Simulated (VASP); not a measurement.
# Cu (I4/mmm) in VASP: single point with PBE

Aim: the single point of Cu with PBE.

All numbers are computed with VASP 6.6.1; they aren't measurements. Logs are shortened: lines on timing, memory, paths and dates and some standing lists are left out, and cuts for length are marked.

## (1) The cell of the first run

Symmetry: I4/mmm, No. 139, tetragonal system. Conventional cell: a = 2.572 Å, b = 2.572 Å, c = 3.615 Å, α = 90.00°, β = 90.00°, γ = 90.00°. Within 3.4 Å of Cu (site symmetry 4/mmm) lie 12 Cu at 2.56 to 2.57 Å.

## (2) Single point, PBE

INCAR reads:

```
SYSTEM = Cu
PREC     = Accurate       ! precision mode
ENCUT    = 600            ! plane-wave cutoff, eV
EDIFF    = 1E-6           ! SCF threshold, eV
ISMEAR   = 1              ! smearing method
SIGMA    = 0.1            ! smearing width, eV
LREAL    = .False.        ! projectors in reciprocal space
LASPH    = .True.         ! aspherical terms in the spheres
NELM     = 120            ! most SCF steps
ALGO     = Normal         ! electronic algorithm
ISIF     = 2              ! what is computed and relaxed
LWAVE    = .False.        ! write WAVECAR
LCHARG   = .False.        ! write CHGCAR
GGA      = PE             ! functional
NBANDS   = 18             ! bands
GGA_COMPAT= .False.
```

KPOINTS reads:

```
Automatic mesh
0
Gamma
  18 18 14
  0 0 0
```

POSCAR reads:

```
Cu
1.0
    2.5718166183      0.0000000000      0.0000000000
    0.0000000000      2.5718166183      0.0000000000
    0.0000000000      0.0000000000      3.6145157444
Cu
2
Direct
    0.0000000000      0.0000000000      0.0000000000
    0.5000000000      0.5000000000      0.5000000000
```

Potentials or basis: VASP PAW PBE potentials, release 64 (Cu).

On the command line:

```
$ cat potpaw_PBE.64/Cu/POTCAR > POTCAR
$ mpirun -np 1 vasp_std > vasp.out
```

OUTCAR:

```text
SYSTEM = Cu
   PREC = Accurate
   ENCUT = 600
   EDIFF = 1E-6
   ISMEAR = 1
   LREAL = .False.
   LASPH = .True.
   NELM = 120
   ISIF = 2
   GGA = PE

 ion  position               nearest neighbor table
   1  0.000  0.000  0.000-   2 2.56   2 2.56   2 2.56   2 2.56   2 2.56   2 2.56   2 2.56   2 2.56

   2  0.500  0.500  0.500-   1 2.56   1 2.56   1 2.56   1 2.56   1 2.56   1 2.56   1 2.56   1 2.56

  LATTYP: Found a simple tetragonal cell.
 ALAT       =     2.5718166183
 C/A-ratio  =     1.4054329219

  Lattice vectors:

 A1 = (   2.5718166183,   0.0000000000,   0.0000000000)
 A2 = (   0.0000000000,   2.5718166183,   0.0000000000)
 A3 = (   0.0000000000,   0.0000000000,   3.6145157444)

Analysis of symmetry for initial positions (statically):
=====================================================================
 Subroutine PRICEL returns following result:

  LATTYP: Found a body centered tetragonal cell.
 ALAT       =     2.5718166183
 C/A-ratio  =     1.4054329219

  Lattice vectors:

 A1 = (  -1.2859083092,  -1.2859083092,  -1.8072578722)
 A2 = (   1.2859083092,   1.2859083092,  -1.8072578722)
 A3 = (   1.2859083092,  -1.2859083092,   1.8072578722)

   2 primitive cells build up your supercell.

 Routine SETGRP: Setting up the symmetry group for a
 simple tetragonal supercell.

 Subroutine GETGRP returns: Found 16 space group operations
 (whereof 16 operations were pure point group operations)
 out of a pool of 16 trial point group operations.

The static configuration has the point symmetry D_4h.

Analysis of symmetry for dynamics (positions and initial velocities):
=====================================================================
 Subroutine PRICEL returns following result:

  LATTYP: Found a body centered tetragonal cell.
 ALAT       =     2.5718166183
 C/A-ratio  =     1.4054329219

  Lattice vectors:

 A1 = (  -1.2859083092,  -1.2859083092,  -1.8072578722)
 A2 = (   1.2859083092,   1.2859083092,  -1.8072578722)
 A3 = (   1.2859083092,  -1.2859083092,   1.8072578722)

   2 primitive cells build up your supercell.

 Routine SETGRP: Setting up the symmetry group for a
 simple tetragonal supercell.

 Subroutine GETGRP returns: Found 16 space group operations
 (whereof 16 operations were pure point group operations)
 out of a pool of 16 trial point group operations.

The dynamic configuration has the point symmetry D_4h.

[... 86 lines left out ...]
 SYSTEM =  Cu
   PREC   = accura    normal or accurate (medium, high low for compatibility)
   ISTART =      0    job   : 0-new  1-cont  2-samecut
   ICHARG =      2    charge: 1-file 2-atom 10-const
   ISPIN  =      1    spin polarized calculation?
   LNONCOLLINEAR =      F non collinear calculations
   LSORBIT =      F    spin-orbit coupling
   LASPH  =      T    aspherical Exc in radial PAW
   ENCUT  =  600.0 eV  44.10 Ry    6.64 a.u.   5.14  5.14  7.22*2*pi/ulx,y,z
   NELM   =    120;   NELMIN=  2; NELMDL= -5     # of ELM steps
   EDIFF  = 0.1E-05   stopping-criterion for ELM
   LREAL  =      F    real-space projection
   EDIFFG = 0.1E-04   stopping-criterion for IOM
   NSW    =      0    number of steps for IOM
   IBRION =     -1    ionic relax: 0-MD 1-quasi-New 2-CG
   NFREE  =      0    steps in history (QN), initial steepest desc. (CG)
   ISIF   =      2    stress and relaxation
   ISYM   =      2    0-nonsym 1-usesym 2-fastsym
   POTIM  = 0.5000    time-step for ionic-motion
   TEBEG  =    0.0;   TEEND  =   0.0 temperature during run
   PSTRESS=    0.0 pullay stress
   NELECT =      22.0000    total number of electrons
   NUPDOWN=      -1.0000    fix difference up-down
   EMIN   =  10.00;   EMAX   =-10.00  energy-range for DOS
   EFERMI =   0.00;   METHOD = LEGACY
   ISMEAR =     1;   SIGMA  =   0.10  broadening in eV -4-tet -1-fermi 0-gaus
   EFERMI_NEDOS =   21; number of points for ismear=-14 and -15
   IALGO  =     38    algorithm
   IMIX   =      4    mixing-type and parameters
     AMIX     =   0.40;   BMIX     =  1.00
     AMIX_MAG =   1.60;   BMIX_MAG =  1.00
  volume/ion in A,a.u.               =      11.95        80.67
  Fermi-wavevector in a.u.,A,eV,Ry     =   1.592352  3.009109 34.498717  2.535584
  Thomas-Fermi vector in A             =   2.690750
   LORBIT       =      0    0 simple, 1 ext, 2 COOP (PROOUT), +10 PAW based schemes
   GGA     = PE    functional components
   LHFCALC =     F    Hartree Fock is set to
   AEXX    =    0.0000 exact exchange contribution
   IVDW    =     0    specifies the selected vdW correction
   LEPSILON=     F    determine dielectric tensor
   LRPA    =     F    only Hartree local field effects (RPA)
 non-spin polarized calculation
 Methfessel and Paxton  Order N= 1 SIGMA  =   0.10
  energy-cutoff  :      600.00
  volume of cell :       23.91
 maximum number of plane-waves:       816
 NGX is ok and might be reduce to    24

 number of electron      21.9999982 magnetization

 Free energy of the ion-electron system (eV)
  ---------------------------------------------------
  ext. energy  EPLUGINS =         0.00000000
  ---------------------------------------------------
  free energy    TOTEN  =        -7.45618661 eV

  energy without entropy =       -7.45617414  energy(sigma->0) =       -7.45618245

 E-fermi :   7.4730     XC(G=0): -12.6562

 val. band max:        7.4698683879   @ k =   0.5000   0.1111   0.4286
 cond. band min:       7.4995319693   @ k =   0.5000   0.1111   0.5000
 fundamental gap:      0.0296635814
 Fermi energy:         7.4730001191

 k-point     1 :       0.0000    0.0000    0.0000
  band No.  band energies     occupation
      1      -1.8229      2.00000
      2       2.6316      2.00000
      3       3.0777      2.00000
      4       4.4349      2.00000
      5       4.4349      2.00000
      6       4.4668      2.00000
[... 481 lines left out ...]
      5       4.1497      2.00000
      6       4.5390      2.00000
[... 10 lines left out ...]
     17      22.4547      0.00000
     18      28.0323      0.00000

 [... further k-points ...]
[... 5 lines left out ...]
  --------------------------------------------------------------------------------------
  -------------------------------------------------------------------------------------
  Total        0.1401343      0.1401343      0.0938598      0.0000000      0.0000000     -0.0000000
  in kB        9.3912814      9.3912814      6.2901337      0.0000000      0.0000000     -0.0000000
  external PRESSURE =       8.3575655 kB  Pullay stress =       0.0000000 kB

 VOLUME and BASIS-vectors are now :
 -----------------------------------------------------------------------------
  energy-cutoff  :      600.00
  volume of cell :       23.91
      direct lattice vectors                 reciprocal lattice vectors
     2.571816618  0.000000000  0.000000000     0.388830212  0.000000000  0.000000000
     0.000000000  2.571816618  0.000000000     0.000000000  0.388830212  0.000000000
     0.000000000  0.000000000  3.614515744     0.000000000  0.000000000  0.276662234

 POSITION                                       TOTAL-FORCE (eV/Angst)
 -----------------------------------------------------------------------------------
      0.00000      0.00000      0.00000         0.000000     -0.000000      0.000000
      1.28591      1.28591      1.80726        -0.000000      0.000000      0.000000
 -----------------------------------------------------------------------------------
    total drift:                                0.000000      0.000000     -0.000000

  FREE ENERGIE OF THE ION-ELECTRON SYSTEM (eV)
  ---------------------------------------------------
  free  energy   TOTEN  =        -7.4561866104 eV

  energy  without entropy=       -7.4561741390  energy(sigma->0) =       -7.45618245
```

OSZICAR:

```text
N       E                     dE             d eps       ncg     rms          rms(c)
DAV:   1     0.130414047877E+03    0.13041E+03   -0.11621E+04 17168   0.243E+03
DAV:   2    -0.216940588146E+01   -0.13258E+03   -0.12575E+03 15854   0.303E+02
DAV:   3    -0.916937571490E+01   -0.70000E+01   -0.67106E+01 17620   0.938E+01
DAV:   4    -0.924994841753E+01   -0.80573E-01   -0.80495E-01 18530   0.108E+01
DAV:   5    -0.925102178435E+01   -0.10734E-02   -0.10733E-02 19226   0.105E+00    0.108E+01
DAV:   6    -0.820716567748E+01    0.10439E+01   -0.11367E+01 17012   0.977E+01    0.560E+00
DAV:   7    -0.747937244549E+01    0.72779E+00   -0.22567E+00 17124   0.406E+01    0.748E-01
DAV:   8    -0.746044005799E+01    0.18932E-01   -0.18071E-02 20620   0.189E+00    0.493E-01
DAV:   9    -0.745615471834E+01    0.42853E-02   -0.72741E-03 17848   0.247E+00    0.270E-02
DAV:  10    -0.745618601388E+01   -0.31296E-04   -0.20296E-04 22536   0.195E-01    0.551E-03
DAV:  11    -0.745618661036E+01   -0.59647E-06   -0.23412E-06 14728   0.338E-02
   1 F= -.74561866E+01 E0= -.74561825E+01  d E =-.124714E-04
```

stdout:

```text
POSCAR found type information on POSCAR Cu
 POSCAR found :  1 types and       2 ions
 scaLAPACK will be used
 LDA part: xc-table for (Slater+PW92), standard interpolation
 POSCAR, INCAR and KPOINTS ok, starting setup
 FFT: planning ... GRIDC
 FFT: planning ... GRID_SOFT
 FFT: planning ... GRID
 WAVECAR not read
 entering main loop
```

It took 2.1 min on 1 thread of Intel Xeon 8481C, shared host; peak memory 0.3 GiB.

Results:

```
Free energy            : -7.4562 eV
Pressure               : 0.8 GPa
Band gap on the k mesh : zero (bands 11 and 12 overlap by 8.08 eV)
```

Levels at points of the mesh, in eV from the Fermi level:
| k point | band 7 | band 8 | band 9 | band 10 | band 11 | band 12 | band 13 | band 14 | band 15 | band 16 |
| --- | --- | --- | --- | --- | --- | --- | --- | --- | --- | --- |
| (0.00, 0.00, 0.00) | -2.23 | -2.21 | -1.68 | -1.52 | -1.52 | 1.56 | 7.10 | 12.85 | 12.85 | 17.33 |
| (0.50, 0.00, 0.00) | -2.54 | -2.54 | -2.23 | -2.23 | -0.37 | -0.37 | 9.65 | 9.65 | 10.86 | 10.86 |
| (0.50, 0.50, 0.00) | -1.53 | -1.53 | -1.51 | -1.51 | 1.43 | 1.43 | 6.94 | 6.94 | 12.99 | 12.99 |
| (0.00, 0.00, 0.50) | -2.39 | -2.39 | -2.39 | -2.39 | -1.96 | -1.96 | 16.87 | 16.87 | 16.87 | 16.87 |
| (0.50, 0.00, 0.50) | -1.67 | -1.67 | -1.66 | -1.66 | -1.00 | -1.00 | 3.66 | 3.66 | 20.94 | 20.94 |
| (0.50, 0.50, 0.50) | -2.26 | -2.26 | -1.53 | -1.53 | 6.12 | 6.12 | 6.12 | 6.12 | 8.17 | 8.17 |

The gap in the log of VASP goes by the Fermi energy; the results here count the filled bands.